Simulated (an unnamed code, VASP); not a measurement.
**TaN in VASP and in the unnamed code**

```
Ta N
1.0
     2.70126    0.00000    0.00000
    -1.35063    2.33936    0.00000
     0.00000    0.00000    2.76923
Ta N
1 1
Direct
  0.33333 0.66667 0.50000
  0.00000 0.00000 0.00000
```

Change from the starting cell: strain -0.080 along x and y, -0.040 along z, atoms carried along.

Alike in both runs: task single point; functional r2SCAN; k mesh 24 × 24 × 20; occupations gaussian, width 0.15 eV; no spin polarisation.

|  | VASP | unnamed code |
| --- | --- | --- |
| version | VASP 6.6.1 | unnamed code |
| potentials or method | VASP PAW PBE potentials, release 64 (Ta_pv, N) | scalar-relativistic, plane waves, PAW |
| plane-wave cutoff (eV) | 520 | 500 |
| valence electrons in the cell | 16 | 18 |

The unnamed code gave:

```
gap on the k mesh at the Fermi level (eV)                     : none
pressure (GPa)                                                : 114.2
traceless stress, the component that is largest in VASP (GPa) : -18.72
```

Task: What did VASP give for the same quantities?

Result: gap on the k mesh at the Fermi level (eV): none; pressure (GPa): 118.3; traceless stress, the component that is largest in VASP (GPa): -18.46.

VASP's potentials were made for PBE, not for r2SCAN. A gap of «none» marks a metal or a gap that the smearing closes. Both programs put the cell under a high pressure, so it lies far from rest at this level. The functional is the same, so the differences come from potentials, cutoffs and numerics. VASP's potentials hold 16 valence electrons a cell and the unnamed code's 18, so a difference there can come from the potentials and not from the codes.

Spin-orbit coupling is off throughout. Noted on VASP's run: the cell as given lies far from equilibrium.

Run times:

- unnamed code: 18 s of wall time on 2 threads of an Intel Xeon Platinum 8259CL (Skylake/Cascade Lake), started by `dft run input.yaml --threads 2 --pin off --max-ram 5120MiB --backend cpu --events-out ev --progress --plain --runs-dir out`.

Each run was timed once on a host shared with other jobs, which can slow it. A time includes anything else that the run computed. The unnamed code was a development build.
